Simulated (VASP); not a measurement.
Runs of VASP 6.6.1 on PtPb. The structure is that of space group P6_3/mmc (No. 194), or close to it. The cells are those of the table. 

| task | potentials or basis | cell | cutoff (eV) | gap on the mesh (eV) | pressure (GPa) |
| --- | --- | --- | --- | --- | --- |
| single point | VASP PAW LDA potentials, release 64 (Pt, Pb_d) | a = 4.236, b = 4.236, c = 5.438 Å, angles 90.0, 90.0, 120.0°, 4 atoms | 520 | none | 8.3 |
| single point | VASP PAW LDA potentials, release 64 (Pt, Pb_d) | a = 4.278, b = 4.278, c = 5.492 Å, angles 90.0, 90.0, 120.0°, 4 atoms | 520 | none | 4.3 |
| electric field gradients | VASP PAW LDA potentials, release 64 (Pt_sv_GW, Pb_d) | a = 4.221, b = 4.221, c = 5.419 Å, angles 90.0, 90.0, 120.0°, 4 atoms | 430 | none | (b) |
| electric field gradients | VASP PAW LDA potentials, release 64 (Pt, Pb_d) | a = 4.193, b = 4.193, c = 5.382 Å, angles 90.0, 90.0, 120.0°, 4 atoms | 520 | none | 13.0 |
| electric field gradients | VASP PAW LDA potentials, release 64 (Pt_sv_GW, Pb_d) | a = 4.333, b = 4.333, c = 5.563 Å, angles 90.0, 90.0, 120.0°, 4 atoms | 430 | none | (a) |
| single point | VASP PAW LDA potentials, release 64 (Pt, Pb_d) | a = 4.333, b = 4.333, c = 5.563 Å, angles 90.0, 90.0, 120.0°, 4 atoms | 520 | none | 0.1 |
| single point | VASP PAW LDA potentials, release 64 (Pt, Pb_d) | a = 4.193, b = 4.193, c = 5.382 Å, angles 90.0, 90.0, 120.0°, 4 atoms | 520 | none | 13.0 |

Alike in all rows: level LDA; no spin polarisation; k mesh 10 × 10 × 7; smearing fermi-dirac 0.05 eV.

Task: Estimate the missing entries.

Result: (a) -1.2; (b) 8.2.

Caveats: spin-orbit coupling is left out, which moves the levels of the heavy elements; the stress differs along the axes, from 3 to 32 GPa (at least some runs); the stress differs along the axes, from -1 to 26 GPa (at least some runs); the stress differs along the axes, from -4 to 21 GPa (at least some runs); the stress differs along the axes, from -1 to 27 GPa (at least some runs); the stress differs along the axes, from -9 to 14 GPa (at least some runs); the stress differs along the axes, from -8 to 15 GPa (at least some runs).

A k mesh can miss the band edges, and the runs leave out spin-orbit coupling on Pb, Pt.

A gap of «none» marks levels without a gap at the run's occupations.

The runs don't all hold the same shells in valence.

Time and hardware: 7 timed runs behind this (inputs of 4 atoms) needed 2.1 to 3.1 min of wall time each (median 2.5 min), on one MPI rank of AMD EPYC 7R13 (Zen 3) or Intel Xeon Platinum 8259CL (Skylake/Cascade Lake). Launch command: `mpirun -np 1 vasp_std > vasp.out`. The hosts were shared with other jobs, which can slow a run.
